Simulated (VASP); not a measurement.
# BaHfGe: single point with revPBE

BaHfGe:

```
Ba Ge Hf
1.0
     4.84405    0.05768    0.01998
    -2.37207    3.93773   -0.14614
     0.03995   -0.31443    8.69747
Ba Ge Hf
2 2 2
Direct
  0.98605 0.99873 0.99889
  0.99837 0.99800 0.49441
  0.35860 0.67867 0.75756
  0.64057 0.32098 0.24939
  0.33688 0.65584 0.25560
  0.64439 0.32716 0.75220
```

```
Program             : VASP 6.6.1
Task                : single point
Functional          : revPBE
Potentials or basis : VASP PAW PBE potentials, release 64 (Ba_sv, Ge_d, Hf_pv)
Cutoff              : 520 eV
k mesh              : 4 × 5 × 2, shifted
Occupations         : methfessel-paxton, width 0.1365 eV
Spin                : no spin polarisation
```

The pressure is 6.3 GPa, the largest force is 1.513 eV/Å and the band gap on the k mesh is zero (band 34 reaches 4.33 eV, above the bottom of band 35 at 4.13 eV).

Forces in eV/Å, atoms in the order of the input:
```
Ba   0.204  0.010  0.216
Ba  -0.036  0.041  0.464
Ge  -1.287 -0.782 -0.146
Ge   1.022  0.248 -0.089
Hf  -0.928 -0.057 -0.161
Hf   1.026  0.540 -0.284
```

Stress tensor (GPa, compression positive):
```
 4.19 -1.73 -0.04
-1.73  8.04  1.90
-0.04  1.90  6.70
```

Levels at points of the mesh, in eV from the Fermi level:
| k point | band 32 | band 33 | band 34 | band 35 | band 36 | band 37 |
| --- | --- | --- | --- | --- | --- | --- |
| (0.00, 0.00, 0.25) | -1.73 | -0.43 | -0.34 | 0.30 | 0.51 | 0.60 |

Run time: 3.5 min on 1 thread of Intel(R) Xeon(R) Platinum 8259CL CPU @ 2.50GHz (Skylake/Cascade Lake) (shared host), peak memory 0.36 GiB.

Caveat: the k points lie up to 0.38 Å⁻¹ apart; the PAW data sets were made with another functional, which shifts forces and pressure a little; spin-orbit coupling is left out, which moves the levels of the heavy elements.
